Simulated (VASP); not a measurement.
MnHg: single point with PBEsol+D3(BJ)

The system is MnHg.

```xyz
2
Lattice="3.3150 0.0000 0.0000 0.0000 3.3150 0.0000 0.0000 0.0000 3.3150" Properties=species:S:1:pos:R:3 pbc="T T T"
Mn    1.6575    1.6575    1.6575
Hg    0.0000    0.0000    0.0000
```

```
Program             : VASP 6.6.1
Task                : single point
Functional          : PBEsol
Dispersion          : D3(BJ)
Potentials or basis : VASP PAW PBE potentials, release 64 (Mn_pv, Hg)
Cutoff              : 500 eV
k mesh              : 4 × 4 × 4
Occupations         : methfessel-paxton, width 0.1 eV
Spin                : non-collinear spin, typed start, spin-orbit coupling
Starting moments    : [[4.0, 0.0, 0.0], [0.0, 0.0, 0.0]] μB
```

The pressure is -9.9 GPa, the net moment is 3.72 μB per cell and the valence electrons inside the program's atomic spheres are Mn 11.41; Hg 10.58. The dispersion energy per atom is -0.361 eV.

Moments on the atoms (μB; x, y, z):
```
Mn   3.69  0.00  0.00
Hg  -0.09  0.00  0.00
```

Run time: 67 s on 1 thread of Intel Xeon 8481C (shared host), peak memory 0.23 GiB.

Caveat: the k points lie up to 0.47 Å⁻¹ apart; the PAW data sets were made with another functional, which shifts forces and pressure a little.
